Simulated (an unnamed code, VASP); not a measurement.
# Bi: VASP beside the unnamed code

INCAR

```
SYSTEM = Bi
PREC = Accurate
ENCUT = 520
EDIFF = 1E-6
ISMEAR = 0
SIGMA = 0.15
LREAL = .False.
LASPH = .True.
NELM = 60
ALGO = Fast
ISIF = 2
LWAVE = .False.
LCHARG = .False.
GGA = PS
NBANDS = 22
```

File KPOINTS:

```
regular mesh
0
Gamma
  12 12 12
  0 0 0
```

The input POSCAR:

```
Bi
1.0
    2.3411896687      1.3516864855      3.8353800000
   -2.3411896687      1.3516864855      3.8353800000
    0.0000000000     -2.7033729709      3.8353800000
Bi
2
Direct
    0.2338900000      0.2338900000      0.2338900000
    0.7661100000      0.7661100000      0.7661100000
```

Input for the unnamed code:

```yaml
crystal:
  lattice:
    - [2.3411896687, 1.3516864855, 3.83538]
    - [-2.3411896687, 1.3516864855, 3.83538]
    - [0.0, -2.7033729709, 3.83538]
  atoms:
    - { symbol: Bi, position: [0.23389, 0.23389, 0.23389] }
    - { symbol: Bi, position: [0.76611, 0.76611, 0.76611] }
basis:
  ecutwfc: 420
kpoints:
  mp_grid: { grid: [12, 12, 12] }
hamiltonian:
  xc: pbesol
scf:
  occupations: { method: gaussian, width: 0.15 }
output:
  forces: true
  stress: true
  eigenvalues: true
```

Change from the starting cell: strain +0.030 along x and y, -0.030 along z, atoms carried along.

Alike in both runs: task single point; functional PBEsol; k mesh 12 × 12 × 12; occupations gaussian, width 0.15 eV; no spin polarisation.

|  | VASP | unnamed code |
| --- | --- | --- |
| version | VASP 6.6.1 | unnamed code |
| potentials or method | VASP PAW PBE potentials, release 64 (Bi_d) | scalar-relativistic, plane waves, PAW |
| plane-wave cutoff (eV) | 520 | 420 |
| valence electrons in the cell | 30 | 30 |

```csv
,VASP,unnamed code,unnamed code less VASP
gap on the k mesh at the Fermi level (eV),none,none,-
pressure (GPa),-2.2,-2.2,+0.05
"traceless stress, the component that is largest in VASP (GPa)",1.31,1.31,+0.004
rms of the force components (eV/Å),0.054,0.051,-0.0030
```

VASP's potentials were made for PBE, not for PBEsol. Atom by atom the forces differ by 0.003 eV/Å (rms over components). A gap of «none» marks a metal or a gap that the smearing closes.

Spin-orbit coupling is off throughout.

Time and hardware:

|  | VASP | unnamed code |
| --- | --- | --- |
| wall time | not given | 14 s |
| run on | 1 core | 1 thread |
| processor | Intel Xeon 6975P-C (Granite Rapids) | Arm Neoverse V1 |
| launch command | `mpirun -np 1 vasp_std > vasp.out` | `dft run input.yaml --threads 1 --pin off --max-ram 2560MiB --backend cpu --events-out ev --progress --plain --runs-dir out` |

Each time is that of a single run on a host shared with other jobs, which can slow it. A time includes anything else that the run computed. The unnamed code was a development build. These times show the scale of the cost.
